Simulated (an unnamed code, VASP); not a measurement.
Given: the input of a run of the unnamed code on Al.

The input input.yaml:

```yaml
crystal:
  lattice:
    - [0.0, 2.024805, 2.024805]
    - [2.024805, 0.0, 2.024805]
    - [2.024805, 2.024805, 0.0]
  atoms:
    - { symbol: Al, position: [0.0, 0.0, 0.0] }
kpoints:
  mp_grid: { grid: [11, 11, 11] }
scf:
  occupations: { method: fermi_dirac, width: 0.05 }
hamiltonian:
  xc: rpbe
  dispersion: d3bj
  pseudopotentials: { kind: all_electron, lapw: { basis_error: 0.001 } }
output:
  forces: true
  stress: true
relax:
  f_tol: 0.02
  max_steps: 60
  cell: {}
```

Potentials or basis: all-electron LAPW, scalar-relativistic.

The run is started by

```console
$ dft run input.yaml --threads 1 --pin off --max-ram 3072MiB --backend cpu --events-out ev --progress --plain --runs-dir out
```

Task: Translate it to VASP 6.6.1. Potentials there: VASP PAW PBE potentials, release 64 (Al).

Result: As run (the cutoff follows the program's own potentials):

INCAR

```
SYSTEM = Al
ALGO = Normal
EDIFF = 1E-7
EDIFFG = -0.02
ENCUT = 600
GGA = RP
IBRION = 2
ISIF = 3
ISMEAR = -1
IVDW = 12
LASPH = .TRUE.
LCHARG = .FALSE.
LREAL = .FALSE.
LWAVE = .FALSE.
NELM = 80
NSW = 80
PREC = Accurate
SIGMA = 0.05
```

Contents of KPOINTS:

```
k-points
0
G
  11 11 11
  0 0 0
```

The input POSCAR:

```
Al
1.0
    0.0000000000      2.0248050000      2.0248050000
    2.0248050000      0.0000000000      2.0248050000
    2.0248050000      2.0248050000      0.0000000000
Al
1
Direct
    0.0000000000      0.0000000000      0.0000000000
```

Potentials or basis: VASP PAW PBE potentials, release 64 (Al).

Launch:

```sh
$ cat potpaw_PBE.64/Al/POTCAR > POTCAR
$ mpirun -np 1 vasp_std > vasp.out
```

Both were run:

|  | VASP | unnamed code | unnamed code less VASP |
| --- | --- | --- | --- |
| relaxed volume (Å³/atom) | 13.48 | 13.49 | +0.017 |
| relaxed cell length with the largest relative difference (Å) | 2.671 | 2.672 | +0.0011 |

VASP's potentials were made for PBE, not for RPBE. The unnamed code ran all-electron here, and VASP with PAW potentials.

Noted on VASP's run: the volume moved by over 15 %. Noted on the unnamed code's run: the volume moved by over 15 %.

Run times:

- unnamed code: 5.1 s of wall time on 1 thread of an Arm Neoverse V1, started by `dft run input.yaml --threads 1 --pin off --max-ram 3072MiB --backend cpu --events-out ev --progress --plain --runs-dir out`.

Each run was timed once on a shared host, so it is rough. The unnamed code's time covers its whole relaxation, of 6 steps. The unnamed code was a development build. These times show the scale of the cost.
